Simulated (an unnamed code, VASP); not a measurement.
**Two plane-wave programs on GeW4**

```xyz
5
Lattice="4.7937 0.0000 0.0000 0.0000 4.7937 0.0000 0.0000 0.0000 4.7937" Properties=species:S:1:pos:R:3 pbc="T T T"
Ge    0.0000    0.0000    0.0000
W     2.3969    2.3969    2.3969
W     0.0000    2.3969    2.3969
W     2.3969    0.0000    2.3969
W     2.3969    2.3969    0.0000
```

Change from the starting cell: species swapped into the Mn4N type (Pm-3m, No. 221).

Alike in both runs: functional PBE; k mesh 8 × 8 × 8; occupations gaussian, width 0.1 eV; no spin polarisation.

The unnamed code relaxed the structure, and its values are those at the end. VASP's run is a single point on that final structure, the one shown.

|  | VASP | unnamed code |
| --- | --- | --- |
| version | VASP 6.6.1 | unnamed code |
| potentials or method | VASP PAW PBE potentials, release 64 (Ge_d, W_sv) | scalar-relativistic, plane waves, PAW |
| plane-wave cutoff (eV) | 500 | 420 |
| valence electrons in the cell | 70 | 70 |

The unnamed code gave:

* gap on the k mesh at the Fermi level (eV): none
* pressure (GPa): 0.0

Question: Estimate VASP's values.

Answer: gap on the k mesh at the Fermi level (eV): none; pressure (GPa): 0.8.

A gap of «none» marks a metal or a gap that the smearing closes. With one functional, cell and mesh, what is left measures potentials, basis and numerics.

Spin-orbit coupling is off throughout.

Cost of the runs:

- unnamed code: 47 s of wall time on 1 thread of an Arm Neoverse V1, started by `dft run input.yaml --threads 1 --pin off --max-ram 2560MiB --backend cpu --events-out ev --progress --plain --runs-dir out`.

Each time is that of a single run on a host shared with other jobs, which can slow it. The unnamed code's time covers its whole relaxation, of 4 steps. The unnamed code was a development build.
